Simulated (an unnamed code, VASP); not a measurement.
# Ag2HCl2 in VASP and in the unnamed code

The input INCAR:

```
SYSTEM = Ag2HCl2
  ALGO = Normal
  DIPOL = 0.5 0.5 0.315
  EDIFF = 1E-6
  ENCUT = 520
  GGA = PE
  IDIPOL = 3
  ISIF = 2
  ISMEAR = 0
  ISPIN = 2
  IVDW = 12
  LASPH = .True.
  LCHARG = .True.
  LDIPOL = .True.
  LELF = .True.
  LMAXMIX = 4
  LORBIT = 11
  LREAL = .False.
  LVACPOTAV = .True.
  LVHAR = .True.
  LWAVE = .False.
  MAGMOM = 0 0 0 0 1
  NBANDS = 30
  NELM = 150
  PREC = Accurate
  SIGMA = 0.05
```

KPOINTS

```
k-points
0
Gamma
  7 7 1
  0 0 0
```

POSCAR

```
Ag2HCl2
1.0
    3.8966246593      0.0000000000      0.0000000000
    0.0000000000      3.8966246593      0.0000000000
    0.0000000000      0.0000000000     20.1478735173
Ag Cl H
2 2 1
Direct
    0.0000000000      0.0000000000      0.1985321179
    0.5000000000      0.5000000000      0.3337564577
    0.5000000000      0.5000000000      0.1985321179
    0.0000000000      0.0000000000      0.3398807081
    0.3750000000      0.3750000000      0.5036697053
```

Input for the unnamed code:

```yaml
crystal:
  lattice:
    - [3.8966246593, 0.0, 0.0]
    - [0.0, 3.8966246593, 0.0]
    - [0.0, 0.0, 20.1478735173]
  atoms:
    - { symbol: Ag, position: [0.0, 0.0, 0.1985321179] }
    - { symbol: Cl, position: [0.5, 0.5, 0.1985321179] }
    - { symbol: Ag, position: [0.5, 0.5, 0.3337564577] }
    - { symbol: Cl, position: [0.0, 0.0, 0.3398807081] }
    - { symbol: H, position: [0.375, 0.375, 0.5036697053], spin: 1.0 }
basis:
  ecutwfc: 420
kpoints:
  mp_grid: { grid: [7, 7, 1] }
hamiltonian:
  xc: pbe
  dispersion: d3bj
scf:
  occupations: { method: gaussian, width: 0.05 }
output:
  forces: true
  eigenvalues: true
  populations: true
magnetization:
  spin_polarized: true
efield:
  axis: 3
  dipole_correction: true
  ramp_width: 0.04
```

Alike in both runs: task single point; functional PBE; dispersion D3(BJ); k mesh 7 × 7 × 1; occupations gaussian, width 0.05 eV; collinear spin.

|  | VASP | unnamed code |
| --- | --- | --- |
| version | VASP 6.6.1 | unnamed code |
| potentials or method | VASP PAW PBE potentials, release 64 (Ag, Cl, H) | scalar-relativistic, plane waves, PAW |
| plane-wave cutoff (eV) | 520 | 420 |
| valence electrons in the cell | 37 | 53 |

VASP gave:

* gap on the k mesh at the Fermi level (eV): 1.10
* least direct gap on the mesh (eV): 2.54
* rms of the force components (eV/Å): 0.097
* net moment per atom (μB): 0.20
* size of the moment on the site where the two differ most (μB): 0.38

Problem. What did the unnamed code give for the same quantities?

Solution. gap on the k mesh at the Fermi level (eV): 1.10; least direct gap on the mesh (eV): 2.54; rms of the force components (eV/Å): 0.096; net moment per atom (μB): 0.20; size of the moment on the site where the two differ most (μB): 0.92.

Site moments also hang on the region over which each program counts them. VASP's potentials hold 37 valence electrons a cell and the unnamed code's 53, so a difference there can come from the potentials and not from the codes.

Time and hardware:

- unnamed code: 31 s of wall time on 1 thread of an Intel Xeon 6975P-C (Granite Rapids), started by `dft run input.yaml --threads 1 --pin off --max-ram 3072MiB --backend cpu --events-out ev --progress --plain --runs-dir out`.

Each time is that of a single run on a host shared with other jobs, which can slow it. A time includes anything else that the run computed. The unnamed code was a development build. These times show the scale of the cost.
